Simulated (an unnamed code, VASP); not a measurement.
**One calculation of HC6, two programs**

INCAR

```
SYSTEM = HC6
ALGO = Normal
DIPOL = 0.5 0.5 0.307
EDIFF = 1E-6
ENCUT = 520
GGA = CA
IDIPOL = 3
ISIF = 2
ISMEAR = 0
LASPH = .True.
LCHARG = .False.
LDIPOL = .True.
LREAL = .False.
LWAVE = .False.
NBANDS = 38
NELM = 80
PREC = Accurate
SIGMA = 0.1
```

The input KPOINTS:

```
k-points
0
Gamma
  6 3 1
  0 0 0
```

File POSCAR:

```
HC6
1.0
    4.8895256614      0.0000000000      0.0000000000
   -1.2223814153      8.7849592876      0.0000000000
    0.0000000000      0.0000000000     22.7474729025
C H
12 2
Direct
    0.0193612757      0.0774451030      0.1758437088
    0.5193612758      0.0774451030      0.1758437088
    0.2742015947      0.0968063788      0.2059542860
    0.7742015947      0.0968063788      0.2059542860
    0.2838822326      0.1355289303      0.2661754406
    0.7838822326      0.1355289303      0.2661754406
    0.0386279421      0.1545151615      0.2955067254
    0.5386279421      0.1545151615      0.2955067254
    0.0488684834      0.1954807970      0.3583587359
    0.5488684834      0.1954807970      0.3583587359
    0.3031723044      0.2126952264      0.3845470194
    0.8031723044      0.2126952264      0.3845470194
    0.0488684834      0.1112041249      0.4605994234
    0.0488684834      0.2797574692      0.4605994234
```

Input for the unnamed code:

```yaml
crystal:
  lattice:
    - [4.8895256614, 0.0, 0.0]
    - [-1.2223814153, 8.7849592876, 0.0]
    - [0.0, 0.0, 22.7474729025]
  atoms:
    - { symbol: C, position: [0.0193612757, 0.077445103, 0.1758437088] }
    - { symbol: C, position: [0.5193612758, 0.077445103, 0.1758437088] }
    - { symbol: C, position: [0.2742015947, 0.0968063788, 0.205954286] }
    - { symbol: C, position: [0.7742015947, 0.0968063788, 0.205954286] }
    - { symbol: C, position: [0.2838822326, 0.1355289303, 0.2661754406] }
    - { symbol: C, position: [0.7838822326, 0.1355289303, 0.2661754406] }
    - { symbol: C, position: [0.0386279421, 0.1545151615, 0.2955067254] }
    - { symbol: C, position: [0.5386279421, 0.1545151615, 0.2955067254] }
    - { symbol: C, position: [0.0488684834, 0.195480797, 0.3583587359] }
    - { symbol: C, position: [0.5488684834, 0.195480797, 0.3583587359] }
    - { symbol: C, position: [0.3031723044, 0.2126952264, 0.3845470194] }
    - { symbol: C, position: [0.8031723044, 0.2126952264, 0.3845470194] }
    - { symbol: H, position: [0.0488684834, 0.1112041249, 0.4605994234] }
    - { symbol: H, position: [0.0488684834, 0.2797574692, 0.4605994234] }
basis:
  ecutwfc: 420
kpoints:
  mp_grid: { grid: [6, 3, 1] }
hamiltonian:
  xc: lda
scf:
  occupations: { method: gaussian, width: 0.1 }
output:
  forces: true
  eigenvalues: true
efield:
  axis: 3
  dipole_correction: true
  ramp_width: 0.04
```

Alike in both runs: task single point; functional LDA; k mesh 6 × 3 × 1; occupations gaussian, width 0.1 eV; no spin polarisation.

|  | VASP | unnamed code |
| --- | --- | --- |
| version | VASP 6.6.1 | unnamed code |
| potentials or method | VASP PAW LDA potentials, release 64 (C, H) | scalar-relativistic, plane waves, PAW |
| plane-wave cutoff (eV) | 520 | 420 |
| valence electrons in the cell | 50 | 50 |

```tsv
	VASP	unnamed code	unnamed code less VASP
gap on the k mesh at the Fermi level (eV)	0.04	0.04	-0.001
least direct gap on the mesh (eV)	0.04	0.04	-0.001
rms of the force components (eV/Å)	1.145	1.149	+0.0040
```

LDA's correlation is that of Perdew and Zunger in VASP and of Perdew and Wang (1992) in the unnamed code. Atom by atom the forces differ by 0.021 eV/Å (rms over components).

How long it took:

- unnamed code: 32 s of wall time on 1 thread of an Arm Neoverse V2, started by `dft run input.yaml --threads 1 --pin off --max-ram 3072MiB --backend cpu --events-out ev --progress --plain --runs-dir out`.

Each time is that of a single run on a host shared with other jobs, which can slow it. A run may also have computed things that aren't shown. The unnamed code was a development build. These times show the scale of the cost.
